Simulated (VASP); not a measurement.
Crystal: Tm2CdC2.

```
CELL_PARAMETERS angstrom
4.42830 0.00000 0.00000
-2.21415 3.83502 0.00000
0.00000 0.00000 6.11510
ATOMIC_POSITIONS crystal
Tm 0.33333 0.66667 0.00000
Tm 0.66667 0.33333 0.00000
Cd 0.00000 0.00000 0.50000
C 0.00000 0.00000 0.21240
C 0.00000 0.00000 0.78760
```

The cell was generated, and may not be a known phase.

- Program: VASP 6.6.1
- Task: relaxation of cell and atoms
- Functional: PBE
- Potentials or basis: VASP PAW PBE potentials, release 64 (Tm_3, Cd, C), 4f in core
- Cutoff: 600 eV
- k mesh: 6 × 6 × 4
- Occupations: gaussian, width 0.1 eV
- Spin: no spin polarisation

At the start: pressure 13.3 GPa; volume 20.77 Å³/atom.

Problem. Where does the relaxation end?

Solution. Over 40 steps the energy falls by 1040.4 meV/atom and the volume is 20.32 Å³/atom (-2.2 %); space group P6/mmm (No. 191, to 0.1 Å) before and after.

The path:
```csv
step,energy change (eV),largest force (eV/Å),pressure (GPa),volume (Å³)
1,0.0000,10.6785,13.35,103.85
2,-3.1393,1.9921,-3.85,128.61
3,-3.1531,2.0036,-3.79,129.02
4,-3.7614,1.3557,0.11,118.47
5,-3.8669,0.2870,5.92,110.76
6,-3.8828,0.6596,3.33,113.61
7,-3.8875,0.4738,4.00,112.82
8,-3.8301,5.6509,4.16,115.84
9,-4.0628,1.2424,3.10,114.50
10,-4.1427,0.5799,-3.05,122.00
11,-4.1667,0.0557,-1.24,119.41
12,-4.2187,0.2996,-1.58,118.19
13,-4.4099,1.7416,-2.48,114.23
14,-4.6829,8.0474,2.28,104.83
15,-4.6880,5.5955,-0.81,108.02
16,-4.7071,6.9706,0.79,106.23
17,-4.7087,6.9826,0.84,106.20
18,-4.7134,7.0173,0.90,106.11
19,-4.7222,7.0871,1.05,105.91
20,-4.7368,7.2247,1.38,105.53
21,-4.7521,7.4634,2.17,104.74
22,-4.7695,7.2825,2.08,104.72
23,-4.8189,6.7478,1.87,104.66
24,-4.9060,5.7151,1.49,104.55
25,-5.0346,3.8079,0.91,104.32
26,-5.1267,0.6159,0.32,103.85
27,-5.1270,0.7555,0.33,103.87
28,-5.1327,0.7429,0.22,103.91
29,-5.1477,0.7066,-0.10,104.02
30,-5.1688,0.6378,-0.69,104.22
31,-5.1798,0.4896,-1.65,104.61
32,-5.1804,0.5182,-1.51,104.55
33,-5.1871,0.2820,-1.40,104.14
34,-5.1951,0.4072,-1.03,102.96
35,-5.1997,0.2470,-0.46,102.17
36,-5.2012,0.0724,0.14,101.34
37,-5.2012,0.0861,0.09,101.40
38,-5.2015,0.0159,0.05,101.47
39,-5.2016,0.0760,0.00,101.55
40,-5.2018,0.0213,-0.10,101.61
```

Final structure:
```cif
data_structure
_symmetry_space_group_name_H-M 'P 1'
_symmetry_Int_Tables_number 1
_cell_length_a 4.6111
_cell_length_b 4.6111
_cell_length_c 5.5180
_cell_angle_alpha 90.000
_cell_angle_beta 90.000
_cell_angle_gamma 120.000
_cell_volume 101.61
loop_
_atom_site_label
_atom_site_type_symbol
_atom_site_fract_x
_atom_site_fract_y
_atom_site_fract_z
_atom_site_occupancy
Tm1 Tm 0.33333 0.66667 0.00000 1
Tm2 Tm 0.66667 0.33333 0.00000 1
Cd1 Cd 0.00000 0.00000 0.50000 1
C1 C 0.00000 0.00000 0.12501 1
C2 C 0.00000 0.00000 0.87499 1
```

The PBE cell relaxation behind this (5 atoms in its input) took 29 min (wall time) on one MPI rank of Intel Xeon Platinum 8488C (Sapphire Rapids). Launch command: `mpirun -np 1 vasp_std > vasp.out`. The host was shared with other jobs.
